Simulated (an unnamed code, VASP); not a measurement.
## Two plane-wave programs on BaF2

INCAR

```
  ALGO = Normal
  EDIFF = 1E-6
  ENCUT = 1350
  GGA = PE
  GGA_COMPAT = F
  ISIF = 2
  ISMEAR = 0
  LASPH = T
  LCHARG = T
  LELF = T
  LREAL = F
  LVHAR = T
  LWAVE = F
  NBANDS = 19
  NELM = 120
  PREC = Accurate
  SIGMA = 0.05
```

File KPOINTS:

```
k-points
0
Gamma
  6 6 6
```

The input POSCAR:

```
BaF2
1.0
    0.0000000000      3.1000485598      3.1000485598
    3.1000485598      0.0000000000      3.1000485598
    3.1000485598      3.1000485598      0.0000000000
Ba F
1 2
Direct
    0.0000000000      0.0000000000      0.0000000000
    0.2500000000      0.2500000000      0.2500000000
    0.7500000000      0.7500000000      0.7500000000
```

Input for the unnamed code:

```yaml
crystal:
  lattice:
    - [0.0, 3.1000485598, 3.1000485598]
    - [3.1000485598, 0.0, 3.1000485598]
    - [3.1000485598, 3.1000485598, 0.0]
  atoms:
    - { symbol: Ba, position: [0.0, 0.0, 0.0] }
    - { symbol: F, position: [0.25, 0.25, 0.25] }
    - { symbol: F, position: [0.75, 0.75, 0.75] }
basis:
  ecutwfc: 420
  ecutrho_ratio: 4
kpoints:
  mp_grid: { grid: [6, 6, 6] }
hamiltonian:
  xc: pbe
scf:
  occupations: { method: gaussian, width: 0.05 }
  eigensolver: { kind: davidson }
output:
  forces: true
  stress: true
```

Alike in both runs: task single point; functional PBE; k mesh 6 × 6 × 6; occupations gaussian, width 0.05 eV; no spin polarisation.

|  | VASP | unnamed code |
| --- | --- | --- |
| version | VASP 6.6.1 | unnamed code |
| potentials or method | VASP PAW PBE potentials, release 64 (Ba_sv, F_h) | scalar-relativistic, plane waves, PAW |
| plane-wave cutoff (eV) | 1350 | 420 |
| valence electrons in the cell | 24 | 24 |

```tsv
	VASP	unnamed code	unnamed code less VASP
pressure (GPa)	2.2	1.3	-0.96
```

Neither program's run includes spin-orbit coupling.

How long it took:

|  | unnamed code | VASP |
| --- | --- | --- |
| wall time | 0.49 s | not given |
| run on | 4 threads | 1 core |
| processor | Arm Neoverse V1 | Intel Xeon Platinum 8259CL (Skylake/Cascade Lake) |
| launch command | `dft run input.yaml --threads 4 --pin off --max-ram 8192MiB --backend cpu --events-out ev --progress --plain --runs-dir out` | `mpirun -np 1 vasp_std > vasp.out` |

Each run was timed once on a host shared with other jobs, which can slow it. A time includes anything else that the run computed. The unnamed code was a development build. These times show the scale of the cost.
